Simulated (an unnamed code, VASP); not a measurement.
## SiO2: VASP beside the unnamed code

File INCAR:

```
  PREC = Accurate
  ENCUT = 600
  EDIFF = 1E-7
  ISMEAR = -1
  SIGMA = 0.05
  LREAL = False
  LASPH = True
  NELM = 120
  ALGO = Normal
  ISIF = 3
  LWAVE = False
  LCHARG = False
  GGA = RP
  IBRION = 2
  NSW = 60
  EDIFFG = -0.01
  GGA_COMPAT = False
  NELMIN = 4
```

KPOINTS

```
Automatic mesh
0
Gamma
  6 6 3
```

POSCAR

```
SiO2
1.0
    5.0690738885      0.0000000000      0.0000000000
   -2.5345369442      4.3899467611      0.0000000000
    0.0000000000      0.0000000000      8.5584885400
Si O
4 8
Direct
    0.3333333333      0.6666666667      0.4371258000
    0.3333333333      0.6666666667      0.0628742000
    0.6666666667      0.3333333333      0.5628742000
    0.6666666667      0.3333333333      0.9371258000
    0.4212587450      0.0000000000      0.0000000000
    0.3333333333      0.6666666667      0.2500000000
    0.6666666667      0.3333333333      0.7500000000
    0.0000000000      0.5787412550      0.5000000000
    0.5787412550      0.5787412550      0.0000000000
    0.5787412550      0.0000000000      0.5000000000
    0.4212587450      0.4212587450      0.5000000000
    0.0000000000      0.4212587450      0.0000000000
```

File input.yaml:

```yaml
crystal:
  lattice:
    - [5.0690738885, 0.0, 0.0]
    - [-2.5345369442, 4.3899467611, 0.0]
    - [0.0, 0.0, 8.55848854]
  atoms:
    - { symbol: Si, position: [0.3333333333, 0.6666666667, 0.4371258] }
    - { symbol: Si, position: [0.3333333333, 0.6666666667, 0.0628742] }
    - { symbol: Si, position: [0.6666666667, 0.3333333333, 0.5628742] }
    - { symbol: Si, position: [0.6666666667, 0.3333333333, 0.9371258] }
    - { symbol: O, position: [0.421258745, 0.0, 0.0] }
    - { symbol: O, position: [0.3333333333, 0.6666666667, 0.25] }
    - { symbol: O, position: [0.6666666667, 0.3333333333, 0.75] }
    - { symbol: O, position: [0.0, 0.578741255, 0.5] }
    - { symbol: O, position: [0.578741255, 0.578741255, 0.0] }
    - { symbol: O, position: [0.578741255, 0.0, 0.5] }
    - { symbol: O, position: [0.421258745, 0.421258745, 0.5] }
    - { symbol: O, position: [0.0, 0.421258745, 0.0] }
hamiltonian:
  xc: rpbe
  pseudopotentials: { kind: paw }
kpoints:
  mp_grid: { grid: [6, 6, 3] }
scf:
  occupations: { method: fermi_dirac, width: 0.05 }
output:
  forces: true
  stress: true
  eigenvalues: true
  write_density: true
  write_potential: true
  elf: true
  volumetric_format: npy
relax:
  f_tol: 0.01
  max_steps: 40
  cell: { stress_tol: 0.05 }
```

Alike in both runs: task relaxation of cell and atoms; functional RPBE; k mesh 6 × 6 × 3; occupations fermi-dirac, width 0.05 eV; no spin polarisation.

|  | VASP | unnamed code |
| --- | --- | --- |
| version | VASP 6.6.1 | unnamed code |
| potentials or method | VASP PAW PBE potentials, release 64 (Si, O) | unnamed-code PAW |
| plane-wave cutoff (eV) | 600 | 420 |
| valence electrons in the cell | 64 | 64 |

```tsv
	VASP	unnamed code	unnamed code less VASP
gap on the k mesh at the Fermi level, each at its own relaxed structure (eV)	5.54	5.52	-0.026
relaxed volume (Å³/atom)	16.45	16.53	+0.074
relaxed length of the cell vector where the two differ most in proportion (Å)	5.130	5.139	+0.0091
```

VASP's potentials were made for PBE, not for RPBE.

Noted on the unnamed code's run: odd divisions of the mesh miss points on the zone boundary, where band edges often lie, so the gap on the mesh can be too wide; the plane-wave basis is chosen anew once the cell has moved, so the energies of steps on either side of that aren't comparable.

How long it took:

|  | VASP | unnamed code |
| --- | --- | --- |
| wall time | not given | 29 s |
| run on | 1 core | 4 threads |
| processor | Intel Xeon 6975P-C (Granite Rapids) | Arm Neoverse V1 |
| launch command | `mpirun -np 1 vasp_std > vasp.out` | `dft run input.yaml --threads 4 --pin off --max-ram 11264MiB --backend cpu --events-out ev --progress --plain --runs-dir out` |

Each time is that of a single run on a host shared with other jobs, which can slow it. The unnamed code's time covers its whole relaxation, of 8 steps. The unnamed code was a development build.
